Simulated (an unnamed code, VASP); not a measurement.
**MoS2: VASP beside the unnamed code**

```
S Mo
1.0
     3.12517    0.00000    0.00000
    -1.56259    2.70648    0.00000
     0.00000    0.00000   25.11128
S Mo
2 1
Direct
  0.33333 0.66667 0.58505
  0.33333 0.66667 0.71081
  0.66667 0.33333 0.64874
```

Alike in both runs: task single point; functional PBEsol; dispersion D4; k mesh 12 × 12 × 1; occupations gaussian, width 0.04 eV; no spin polarisation.

```csv
,VASP,unnamed code
version,VASP 6.6.1,unnamed code
potentials or method,"VASP PAW PBE potentials, release 64 (S, Mo_sv), cutoff 400 eV","scalar-relativistic, plane waves, PAW"
valence electrons in the cell,26,26
```

|  | VASP | unnamed code | unnamed code less VASP |
| --- | --- | --- | --- |
| gap on the k mesh at the Fermi level (eV) | 1.86 | 1.86 | -0.002 |
| least direct gap on the mesh (eV) | 1.90 | 1.89 | -0.005 |
| rms of the force components (eV/Å) | 0.299 | 0.299 | +0.0002 |

VASP's potentials were made for PBE, not for PBEsol, and the unnamed code warns of the same on its side.

Run times:

- unnamed code: 2.1 s of wall time on 4 threads of an Intel Xeon 6975P-C (Granite Rapids), started by `dft run input.yaml --threads 4 --pin off --max-ram 10240MiB --backend cpu --events-out ev --progress --plain --runs-dir out`.

Each run was timed once on a shared host, so it is rough. A run may also have computed things that aren't shown. The unnamed code was a development build. These times show the scale of the cost.
